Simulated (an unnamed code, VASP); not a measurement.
**SiO2: VASP beside the unnamed code**

INCAR

```
  PREC = Accurate
  ENCUT = 600
  EDIFF = 1E-7
  ISMEAR = 0
  SIGMA = 0.02
  LREAL = F
  LASPH = T
  NELM = 100
  ALGO = Normal
  ISIF = 3
  LWAVE = F
  LCHARG = F
  IBRION = 2
  NSW = 100
  EDIFFG = -0.002
```

KPOINTS

```
Automatic mesh
0
Gamma
  6 6 8
```

File POSCAR:

```
SiO2
1.0
    4.1865000000      0.0000000000      0.0000000000
    0.0000000000      4.1865000000      0.0000000000
    0.0000000000      0.0000000000      2.6684000000
Si O
2 4
Direct
    0.0000000000      0.0000000000      0.0000000000
    0.5000000000      0.5000000000      0.5000000000
    0.3059000000      0.3059000000      0.0000000000
    0.1941000000      0.8059000000      0.5000000000
    0.6941000000      0.6941000000      0.0000000000
    0.8059000000      0.1941000000      0.5000000000
```

Input for the unnamed code:

```yaml
crystal:
  lattice:
    - [4.1865, 0.0, 0.0]
    - [0.0, 4.1865, 0.0]
    - [0.0, 0.0, 2.6684]
  atoms:
    - { symbol: Si, position: [0.0, 0.0, 0.0] }
    - { symbol: Si, position: [0.5, 0.5, 0.5] }
    - { symbol: O, position: [0.3059, 0.3059, 0.0] }
    - { symbol: O, position: [0.1941, 0.8059, 0.5] }
    - { symbol: O, position: [0.6941, 0.6941, 0.0] }
    - { symbol: O, position: [0.8059, 0.1941, 0.5] }
basis:
  ecutwfc: 420
kpoints:
  mp_grid: { grid: [6, 6, 8] }
hamiltonian:
  xc: lda
  pseudopotentials: { kind: paw, paw: { folder: soft_1 } }
scf:
  occupations: { method: gaussian, width: 0.02 }
output:
  forces: true
  stress: true
  eigenvalues: true
  write_density: true
  write_potential: true
  elf: true
  volumetric_format: npy
relax:
  adjacent_minimum: "off"
  f_tol: 0.002
  max_steps: 80
  cell: { stress_tol: 0.02 }
```

Alike in both runs: task relaxation of cell and atoms; functional LDA; k mesh 6 × 6 × 8; occupations gaussian, width 0.02 eV; no spin polarisation.

|  | VASP | unnamed code |
| --- | --- | --- |
| version | VASP 6.6.1 | unnamed code |
| potentials or method | VASP PAW LDA potentials, release 64 (Si, O), cutoff 600 eV | scalar-relativistic, plane waves, PAW |
| valence electrons in the cell | 32 | 32 |

|  | VASP | unnamed code | unnamed code less VASP |
| --- | --- | --- | --- |
| gap on the k mesh at the Fermi level, each at its own relaxed structure (eV) | 5.78 | 5.82 | +0.034 |
| relaxed volume (Å³/atom) | 7.67 | 7.66 | -0.010 |
| relaxed cell length with the largest relative difference (Å) | 2.666 | 2.661 | -0.0046 |

LDA's correlation is that of Perdew and Zunger in VASP and of Perdew and Wang (1992) in the unnamed code.

Time and hardware:

|  | VASP | unnamed code |
| --- | --- | --- |
| wall time | not given | 2.4 s |
| run on | 1 core | 4 threads |
| processor | AMD EPYC 7R13 (Zen 3) | AMD EPYC 9R45 (Zen 5) |
| launch command | `mpirun -np 1 vasp_std > vasp.out` | `dft run input.yaml --threads 4 --pin off --max-ram 10240MiB --backend cpu --events-out ev --progress --plain --runs-dir out` |

Each time is that of a single run on a shared host, so it is rough. The unnamed code's time covers its whole relaxation, of 8 steps. The unnamed code was a development build.
